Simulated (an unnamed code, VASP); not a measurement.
## CsTaB in VASP and in the unnamed code

INCAR

```
PREC = Accurate ; ENCUT = 600
EDIFF = 1E-6 ; ISMEAR = 0
SIGMA = 0.1 ; LREAL = False
LASPH = True ; NELM = 100
ALGO = Normal ; ISIF = 3
LWAVE = False ; LCHARG = False
GGA = PE ; IBRION = 2
NSW = 90 ; EDIFFG = -0.04
```

Contents of KPOINTS:

```
Automatic mesh
0
Gamma
  6 6 6
```

The input POSCAR:

```
CsTaB
1.0
   -2.0507858200      2.6718149500      2.8665910800
    2.0507858200     -2.6718149500      2.8665910800
    2.0507858200      2.6718149500     -2.8665910800
Cs Ta B
1 1 1
Direct
    0.0000000000      0.5000000000      0.5000000000
    0.5000000000      0.0000000000      0.5000000000
    0.5000000000      0.5000000000      0.0000000000
```

Input for the unnamed code:

```yaml
crystal:
  lattice:
    - [-2.05078582, 2.67181495, 2.86659108]
    - [2.05078582, -2.67181495, 2.86659108]
    - [2.05078582, 2.67181495, -2.86659108]
  atoms:
    - { symbol: Cs, position: [0.0, 0.5, 0.5] }
    - { symbol: Ta, position: [0.5, 0.0, 0.5] }
    - { symbol: B, position: [0.5, 0.5, 0.0] }
basis:
  ecutwfc: 420
kpoints:
  mp_grid: { grid: [6, 6, 6] }
hamiltonian:
  xc: pbe
scf:
  occupations: { method: gaussian, width: 0.1 }
  lower_state_search: "off"
output:
  forces: true
  stress: true
  eigenvalues: true
relax:
  adjacent_minimum: "off"
  f_tol: 0.04
  max_steps: 70
  cell: { stress_tol: 0.4 }
```

Alike in both runs: task relaxation of cell and atoms; functional PBE; k mesh 6 × 6 × 6; occupations gaussian, width 0.1 eV; no spin polarisation.

```csv
,VASP,unnamed code
version,VASP 6.6.1,unnamed code
potentials or method,"VASP PAW PBE potentials, release 64 (Cs_sv, Ta_pv, B), cutoff 600 eV","scalar-relativistic, plane waves, PAW"
valence electrons in the cell,23,25
```

|  | VASP | unnamed code | unnamed code less VASP |
| --- | --- | --- | --- |
| gap on the k mesh at the Fermi level, each at its own relaxed structure (eV) | none | none | - |
| relaxed volume (Å³/atom) | 38.47 | 38.64 | +0.173 |
| relaxed length of the cell vector where the two differ most in proportion (Å) | 5.676 | 5.684 | +0.0087 |

A gap of «none» marks a metal or a gap that the smearing closes. VASP's potentials hold 23 valence electrons a cell and the unnamed code's 25, so a difference there can come from the potentials and not from the codes.

Spin-orbit coupling is off throughout. Noted on VASP's run: the volume moved by over 15 %.

How long it took:

|  | VASP | unnamed code |
| --- | --- | --- |
| wall time | not given | 53 s |
| run on | 1 core | 1 thread |
| processor | Intel Xeon 8259CL | Arm Neoverse V1 |
| launch command | `mpirun -np 1 vasp_std > vasp.out` | `dft run input.yaml --threads 1 --pin off --max-ram 2560MiB --backend cpu --events-out ev --progress --plain --runs-dir out` |

Each time is that of a single run on a host shared with other jobs, which can slow it. The unnamed code's time covers its whole relaxation, of 12 steps. The unnamed code was a development build. These times show the scale of the cost.
